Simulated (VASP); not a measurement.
Runs of VASP 6.6.1 on WS2. The structure is that of space group R3m (No. 160), or close to it. The cells are those of the table. 

```csv
task,cell,gap on the mesh (eV),pressure (GPa),largest force (eV/Å)
single point,"a = 6.546 Å, angles 27.9°, 3 atoms",1.14,(c),0.67
single point,"a = 6.250 Å, angles 29.3°, 3 atoms",(a),10.6,1.50
electric field gradients,"a = 6.512 Å, angles 28.4°, 3 atoms",(b),-1.8,0.74
electric field gradients,"a = 6.449 Å, angles 28.4°, 3 atoms",1.08,2.8,0.60
single point,"a = 6.368 Å, angles 28.7°, 3 atoms",1.04,6.5,0.83
```

Alike in all rows: level PBE; potentials or basis VASP PAW PBE potentials, release 64 (W_sv, S); no spin polarisation; k mesh 13 × 13 × 13; cutoff (eV) 520; smearing fermi-dirac 0.08 eV.

Task: Fill in the values left out.

Result: (a) 0.94; (b) 1.10; (c) 1.0.

Caveats: spin-orbit coupling is left out, which moves the levels of the heavy elements; the stress differs along the axes, from 8 to 15 GPa (at least some runs); forces of over 1 eV/Å act on the atoms, so gaps and moduli don't describe the material at rest (at least some runs); the cell stands under pressure (at least some runs).

A k mesh can miss the band edges, and the runs leave out spin-orbit coupling on W.

Timing: 5 timed runs behind this (inputs of 3 atoms) took 6.2 to 16 min of wall time each (median 11 min), on one MPI rank of Intel Xeon 6975P-C (Granite Rapids) or Intel Xeon Platinum 8259CL (Skylake/Cascade Lake). Launch command: `mpirun -np 1 vasp_std > vasp.out`. The hosts were shared with other jobs.
